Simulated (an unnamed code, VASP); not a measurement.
## One calculation of VSi2, two programs

Contents of INCAR:

```
PREC = Accurate ; ENCUT = 600
EDIFF = 1E-6 ; ISMEAR = 0
SIGMA = 0.1 ; LREAL = False
LASPH = True ; NELM = 100
ALGO = Normal ; ISIF = 3
LWAVE = False ; LCHARG = False
GGA = CA ; IBRION = 2
NSW = 100 ; EDIFFG = -0.002
```

The input KPOINTS:

```
regular mesh
0
Gamma
  9 9 6
```

POSCAR

```
VSi2
1.0
    4.5347995800      0.0000000000      0.0000000000
   -2.2673997900      3.9272516400      0.0000000000
    0.0000000000      0.0000000000      6.3189006300
V Si
3 6
Direct
    0.0000000000      0.5000000000      0.1666666700
    0.5000000000      0.5000000000      0.8333333300
    0.5000000000      0.0000000000      0.5000000000
    0.8375067800      0.6750135500      0.5000000000
    0.1624932300      0.8375067800      0.8333333300
    0.6750135500      0.8375067800      0.1666666700
    0.1624932200      0.3249864500      0.5000000000
    0.8375067800      0.1624932200      0.8333333300
    0.3249864500      0.1624932300      0.1666666700
```

Input for the unnamed code:

```yaml
crystal:
  lattice:
    - [4.53479958, 0.0, 0.0]
    - [-2.26739979, 3.92725164, 0.0]
    - [0.0, 0.0, 6.31890063]
  atoms:
    - { symbol: V, position: [0.0, 0.5, 0.16666667] }
    - { symbol: V, position: [0.5, 0.5, 0.83333333] }
    - { symbol: V, position: [0.5, 0.0, 0.5] }
    - { symbol: Si, position: [0.83750678, 0.67501355, 0.5] }
    - { symbol: Si, position: [0.16249323, 0.83750678, 0.83333333] }
    - { symbol: Si, position: [0.67501355, 0.83750678, 0.16666667] }
    - { symbol: Si, position: [0.16249322, 0.32498645, 0.5] }
    - { symbol: Si, position: [0.83750678, 0.16249322, 0.83333333] }
    - { symbol: Si, position: [0.32498645, 0.16249323, 0.16666667] }
basis:
  ecutwfc: 420
kpoints:
  mp_grid: { grid: [9, 9, 6] }
hamiltonian:
  xc: lda
  pseudopotentials: { kind: paw, paw: { folder: soft_1 } }
scf:
  occupations: { method: gaussian, width: 0.1 }
output:
  forces: true
  stress: true
  eigenvalues: true
relax:
  adjacent_minimum: "off"
  f_tol: 0.002
  max_steps: 80
  cell: { stress_tol: 0.02 }
```

Alike in both runs: task relaxation of cell and atoms; functional LDA; k mesh 9 × 9 × 6; occupations gaussian, width 0.1 eV; no spin polarisation.

```csv
,VASP,unnamed code
version,VASP 6.6.1,unnamed code
potentials or method,"VASP PAW LDA potentials, release 64 (V_sv, Si), cutoff 600 eV","scalar-relativistic, plane waves, PAW"
valence electrons in the cell,63,63
```

VASP gave:

```
gap on the k mesh at the Fermi level, each at its own relaxed structure (eV) : none
relaxed volume (Å³/atom)                                                     : 12.20
relaxed cell length with the largest relative difference (Å)                 : 4.493
```

What did the unnamed code give for the same quantities?

gap on the k mesh at the Fermi level, each at its own relaxed structure (eV): none; relaxed volume (Å³/atom): 12.19; relaxed cell length with the largest relative difference (Å): 4.491.

LDA's correlation is that of Perdew and Zunger in VASP and of Perdew and Wang (1992) in the unnamed code. A gap of «none» marks a metal or a gap that the smearing closes.

Time and hardware:

- unnamed code: 21 s of wall time on 4 threads of an Intel Xeon Platinum 8124M (Skylake/Cascade Lake), started by `dft run input.yaml --threads 4 --pin off --max-ram 10240MiB --backend cpu --events-out ev --progress --plain --runs-dir out`.

Each run was timed once on a shared host, so it is rough. The unnamed code's time covers its whole relaxation, of 5 steps. The unnamed code was a development build. These times show the scale of the cost.
